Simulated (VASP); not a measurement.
# B6C (Im-3m) in VASP: relaxation of cell and atoms with PBE

Aim: the relaxation of cell and atoms of B6C with PBE.

Program: VASP 6.6.1. These are calculated values, not measurements. Logs are shortened: lines on timing, memory, paths and dates and some standing lists are left out, and cuts for length are marked.

## Step 1: The cell of the first run

The structure is cubic, space group Im-3m (No. 229). Conventional cell: a = 5.270 Å, b = 5.270 Å, c = 5.270 Å, α = 90.00°, β = 90.00°, γ = 90.00°. B (site symmetry -4m2) has 4 B at 1.86 Å within 2.5 Å. C (site symmetry m-3m) has 24 B at 2.95 Å within 3.9 Å.

The cell was generated, and may not be a known phase.

## Step 2: Relaxation of cell and atoms, PBE

Contents of INCAR:

```
SYSTEM = B6C
PREC = Accurate
ENCUT = 600
EDIFF = 1E-7
ISMEAR = 0
SIGMA = 0.2
LREAL = .FALSE.
LASPH = .TRUE.
NELM = 120
ALGO = Normal
ISIF = 3
LWAVE = .FALSE.
LCHARG = .FALSE.
GGA = PE
IBRION = 2
NSW = 36
EDIFFG = -0.08
GGA_COMPAT = .FALSE.
NELMIN = 4
```

Contents of KPOINTS:

```
regular mesh
0
G
  4 4 4
  0 0 0
```

Contents of POSCAR:

```
B6C
1.0
   -2.6348995200      2.6348995200      2.6348995200
    2.6348995200     -2.6348995200      2.6348995200
    2.6348995200      2.6348995200     -2.6348995200
B C
6 1
Direct
    0.5000000000      0.7500000000      0.2500000000
    0.5000000000      0.2500000000      0.7500000000
    0.2500000000      0.5000000000      0.7500000000
    0.7500000000      0.5000000000      0.2500000000
    0.7500000000      0.2500000000      0.5000000000
    0.2500000000      0.7500000000      0.5000000000
    0.0000000000      0.0000000000      0.0000000000
```

Potentials or basis: VASP PAW PBE potentials, release 64 (B, C).

On the command line:

```
$ cat potpaw_PBE.64/B/POTCAR potpaw_PBE.64/C/POTCAR > POTCAR
$ mpirun -np 1 vasp_std > vasp.out
```

OUTCAR:

```text
SYSTEM = B6C
   PREC = Accurate
   ENCUT = 600
   EDIFF = 1E-7
   ISMEAR = 0
   LREAL = .FALSE.
   LASPH = .TRUE.
   NELM = 120
   ISIF = 3
   GGA = PE
   IBRION = 2
   NSW = 36
   EDIFFG = -0.08
   NELMIN = 4

 ion  position               nearest neighbor table
   1  0.500  0.750  0.250-   4 1.86   5 1.86   6 1.86   3 1.86
   2  0.500  0.250  0.750-   3 1.86   4 1.86   5 1.86   6 1.86
   3  0.250  0.500  0.750-   1 1.86   2 1.86   6 1.86   5 1.86
   4  0.750  0.500  0.250-   1 1.86   5 1.86   6 1.86   2 1.86
   5  0.750  0.250  0.500-   2 1.86   3 1.86   4 1.86   1 1.86
   6  0.250  0.750  0.500-   1 1.86   2 1.86   3 1.86   4 1.86
   7  0.000  0.000  0.000-

  LATTYP: Found a body centered cubic cell.
 ALAT       =     5.2697990400

  Lattice vectors:

 A1 = (  -2.6348995200,   2.6348995200,   2.6348995200)
 A2 = (   2.6348995200,  -2.6348995200,   2.6348995200)
 A3 = (   2.6348995200,   2.6348995200,  -2.6348995200)

Analysis of symmetry for initial positions (statically):
=====================================================================
 Subroutine PRICEL returns:
 Original cell was already a primitive cell.

 Routine SETGRP: Setting up the symmetry group for a
 body centered cubic supercell.

 Subroutine GETGRP returns: Found 48 space group operations
 (whereof 48 operations were pure point group operations)
 out of a pool of 48 trial point group operations.

The static configuration has the point symmetry O_h .

Analysis of symmetry for dynamics (positions and initial velocities):
=====================================================================
 Subroutine PRICEL returns:
 Original cell was already a primitive cell.

 Routine SETGRP: Setting up the symmetry group for a
 body centered cubic supercell.

 Subroutine GETGRP returns: Found 48 space group operations
 (whereof 48 operations were pure point group operations)
 out of a pool of 48 trial point group operations.

The dynamic configuration has the point symmetry O_h .

 Subroutine INISYM returns: Found 48 space group operations
 (whereof 48 operations are pure point group operations),
 and found     1 'primitive' translations

----------------------------------------------------------------------------------------

                                     Primitive cell

  volume of cell :      73.1732

  direct lattice vectors                    reciprocal lattice vectors
    -2.634899520  2.634899520  2.634899520     0.000000000  0.189760557  0.189760557
     2.634899520 -2.634899520  2.634899520     0.189760557  0.000000000  0.189760557
     2.634899520  2.634899520 -2.634899520     0.189760557  0.189760557  0.000000000

  length of vectors
     4.563779841  4.563779841  4.563779841     0.268361953  0.268361953  0.268361953

  position of ions in fractional coordinates (direct lattice)
     0.500000000  0.750000000  0.250000000
     0.500000000  0.250000000  0.750000000
     0.250000000  0.500000000  0.750000000
     0.750000000  0.500000000  0.250000000
     0.750000000  0.250000000  0.500000000
     0.250000000  0.750000000  0.500000000
     0.000000000  0.000000000  0.000000000

  ion indices of the primitive-cell ions
   primitive index   ion index
                 1           1
                 2           2
                 3           3
                 4           4
                 5           5
                 6           6
                 7           7

----------------------------------------------------------------------------------------

 KPOINTS: regular mesh

Automatic generation of k-mesh.
 Grid dimensions read from file:
 generate k-points for:    4    4    4

 Generating k-lattice:

  Cartesian coordinates                     Fractional coordinates (reciprocal lattice)
     0.000000000  0.047440139  0.047440139     0.250000000  0.000000000  0.000000000
     0.047440139  0.000000000  0.047440139     0.000000000  0.250000000  0.000000000
     0.047440139  0.047440139  0.000000000     0.000000000  0.000000000  0.250000000

  Length of vectors
     0.067090488  0.067090488  0.067090488

  Shift w.r.t. Gamma in fractional coordinates (k-lattice)
     0.000000000  0.000000000  0.000000000

 Subroutine IBZKPT returns following result:
 ===========================================

 Found      8 irreducible k-points:

 Following reciprocal coordinates:
            Coordinates               Weight
  0.000000  0.000000  0.000000      1.000000
  0.250000  0.000000  0.000000     12.000000
  0.500000  0.000000  0.000000      6.000000
  0.250000  0.250000  0.000000     24.000000
  0.250000  0.250000  0.250000      2.000000
 -0.250000  0.250000  0.250000      6.000000
  0.500000  0.500000  0.250000     12.000000
  0.500000  0.500000  0.500000      1.000000
   k-points           NKPTS =      8   k-points in BZ     NKDIM =      8   number of bands    NBANDS=     15
   number of dos      NEDOS =    301   number of ions     NIONS =      7
   total plane-waves  NPLWV =  46656
   dimension x,y,z NGX =    36 NGY =   36 NGZ =   36
   dimension x,y,z NGXF=    72 NGYF=   72 NGZF=   72
   ions per type =               6   1
   NGX,Y,Z   is equivalent  to a cutoff of  13.11, 13.11, 13.11 a.u.
   NGXF,Y,Z  is equivalent  to a cutoff of  26.23, 26.23, 26.23 a.u.
 SYSTEM =  B6C
   PREC   = accura    normal or accurate (medium, high low for compatibility)
   ISTART =      0    job   : 0-new  1-cont  2-samecut
   ICHARG =      2    charge: 1-file 2-atom 10-const
   ISPIN  =      1    spin polarized calculation?
   LNONCOLLINEAR =      F non collinear calculations
   LSORBIT =      F    spin-orbit coupling
   LASPH  =      T    aspherical Exc in radial PAW
   ENCUT  =  600.0 eV  44.10 Ry    6.64 a.u.   9.12  9.12  9.12*2*pi/ulx,y,z
   NELM   =    120;   NELMIN=  4; NELMDL= -5     # of ELM steps
   EDIFF  = 0.1E-06   stopping-criterion for ELM
   LREAL  =      F    real-space projection
   EDIFFG = -.8E-01   stopping-criterion for IOM
   NSW    =     36    number of steps for IOM
   IBRION =      2    ionic relax: 0-MD 1-quasi-New 2-CG
   NFREE  =      1    steps in history (QN), initial steepest desc. (CG)
   ISIF   =      3    stress and relaxation
   ISYM   =      2    0-nonsym 1-usesym 2-fastsym
   POTIM  = 0.5000    time-step for ionic-motion
   TEBEG  =    0.0;   TEEND  =   0.0 temperature during run
   PSTRESS=    0.0 pullay stress
   NELECT =      22.0000    total number of electrons
   NUPDOWN=      -1.0000    fix difference up-down
   EMIN   =  10.00;   EMAX   =-10.00  energy-range for DOS
   EFERMI =   0.00;   METHOD = LEGACY
   ISMEAR =     0;   SIGMA  =   0.20  broadening in eV -4-tet -1-fermi 0-gaus
   EFERMI_NEDOS =   21; number of points for ismear=-14 and -15
   IALGO  =     38    algorithm
   IMIX   =      4    mixing-type and parameters
     AMIX     =   0.40;   BMIX     =  1.00
     AMIX_MAG =   1.60;   BMIX_MAG =  1.00
  volume/ion in A,a.u.               =      10.45        70.54
  Fermi-wavevector in a.u.,A,eV,Ry     =   1.096726  2.072513 16.365210  1.202809
  Thomas-Fermi vector in A             =   2.233074
   LORBIT       =      0    0 simple, 1 ext, 2 COOP (PROOUT), +10 PAW based schemes
   GGA     = PE    functional components
   LHFCALC =     F    Hartree Fock is set to
   AEXX    =    0.0000 exact exchange contribution
   IVDW    =     0    specifies the selected vdW correction
   LEPSILON=     F    determine dielectric tensor
   LRPA    =     F    only Hartree local field effects (RPA)
 conjugate gradient relaxation of ions
 non-spin polarized calculation
 Gauss-broadening in eV      SIGMA  =   0.20
  energy-cutoff  :      600.00
  volume of cell :       73.17
 maximum number of plane-waves:      2491
   NGX = 19   NGY = 19   NGZ = 19

--------------------------------------- Ionic step        1  -------------------------------------------

 number of electron      22.0000001 magnetization

 Free energy of the ion-electron system (eV)
  ---------------------------------------------------
  ext. energy  EPLUGINS =         0.00000000
  ---------------------------------------------------
  free energy    TOTEN  =       -35.72238173 eV

  energy without entropy =      -35.58649805  energy(sigma->0) =      -35.65443989

------------------------ aborting loop because EDIFF is reached ----------------------------------------

  FORCE on cell =-STRESS in cart. coord.  units (eV):
  Direction    XX          YY          ZZ          XY          YZ          ZX
  --------------------------------------------------------------------------------------
  -------------------------------------------------------------------------------------
  Total       -9.6367760     -9.6367760     -9.6367760     -0.0000000     -0.0000000     -0.0000000
  in kB     -211.0037521   -211.0037521   -211.0037521     -0.0000000     -0.0000000     -0.0000000
  external PRESSURE =    -211.0037521 kB  Pullay stress =       0.0000000 kB
[... 67 lines left out ...]
  energy  without entropy=      -36.5698992321  energy(sigma->0) =      -36.62752606

--------------------------------------- Ionic step        3  -------------------------------------------

 number of electron      22.0000000 magnetization

 Free energy of the ion-electron system (eV)
  ---------------------------------------------------
  ext. energy  EPLUGINS =         0.00000000
  ---------------------------------------------------
  free energy    TOTEN  =       -36.69244088 eV

  energy without entropy =      -36.57595537  energy(sigma->0) =      -36.63419813

 E-fermi :   4.2459     XC(G=0): -11.1655

 val. band max:        4.2013609801   @ k =   0.2500   0.0000   0.0000
 cond. band min:       4.2741848354   @ k =   0.5000   0.5000   0.2500
 fundamental gap:      0.0728238553
 Fermi energy:         4.2459145275

 k-point     1 :       0.0000    0.0000    0.0000
  band No.  band energies     occupation
      1      -9.6314      2.00000
      2      -3.1544      2.00000
      3      -2.7042      2.00000
      4      -2.7042      2.00000
      5      -0.1620      2.00000
      6      -0.1620      2.00000
      7      -0.1620      2.00000
      8       1.5702      2.00000
      9       1.5702      2.00000
     10       1.5702      2.00000
     11       1.8306      2.00000
     12       1.8306      2.00000
     13       1.8306      2.00000
     14       5.6888      0.00000
     15       5.6888      0.00000
[... 158 lines left out ...]
  FREE ENERGIE OF THE ION-ELECTRON SYSTEM (eV)
  ---------------------------------------------------
  free  energy   TOTEN  =       -36.6924408816 eV

  energy  without entropy=      -36.5759553748  energy(sigma->0) =      -36.63419813

 reached required accuracy - stopping structural energy minimisation
```

Run time: 28 s. Hardware: 1 thread of Intel Xeon (Emerald Rapids), shared host; peak memory 0.2 GiB.

What came out:

* Free energy: -36.6924 eV
* Relaxed volume: 8.63 Å³/atom
* Relaxed cell: a = 4.282 Å, b = 4.282 Å, c = 4.282 Å, α = 109.47°, β = 109.47°, γ = 109.47°
* Space group after relaxing (to 0.1 Å): Im-3m (No. 229)
* Energy gained by relaxing: 138.6 meV/atom
* Ionic steps: 3
* Pressure after relaxing: 0.1 GPa
* Band gap on the k mesh: zero (bands 11 and 12 overlap by 3.17 eV)

The path:
```tsv
step	energy change (eV)	largest force (eV/Å)	pressure (GPa)	volume (Å³)
1	0.0000	0.0000	-21.10	73.17
2	-0.9628	0.0000	2.53	59.54
3	-0.9701	0.0000	0.09	60.44
```

Final structure:
```xyz
7
Lattice="-2.4723 2.4723 2.4723 2.4723 -2.4723 2.4723 2.4723 2.4723 -2.4723" Properties=species:S:1:pos:R:3 pbc="T T T"
B     1.2361    0.0000    2.4723
B     1.2361    2.4723    0.0000
B     2.4723    1.2361    0.0000
B     0.0000    1.2361    2.4723
B     0.0000    2.4723    1.2361
B     2.4723    0.0000    1.2361
C     0.0000    0.0000    0.0000
```

Levels at points of the mesh, in eV from the Fermi level:
| k point | band 7 | band 8 | band 9 | band 10 | band 11 | band 12 | band 13 | band 14 | band 15 |
| --- | --- | --- | --- | --- | --- | --- | --- | --- | --- |
| (0.00, 0.00, 0.00) | -4.41 | -2.68 | -2.68 | -2.68 | -2.42 | -2.42 | -2.42 | 1.44 | 1.44 |
| (0.50, 0.00, 0.00) | -3.03 | -2.23 | -2.22 | -1.52 | -0.10 | 0.35 | 0.72 | 0.96 | 1.75 |
| (0.50, 0.50, 0.50) | -5.21 | -0.38 | -0.38 | -0.38 | 0.63 | 0.63 | 0.63 | 3.29 | 3.29 |

Caveat: the k points lie up to 0.45 Å⁻¹ apart in the final cell, too coarse for converged energies and pressures of a metal; the volume moved by over 15 % at a fixed basis, so the end points are rough; the highest band is partly filled, so the run has too few bands.

The gap in the log of VASP goes by the Fermi energy; the results here count the filled bands.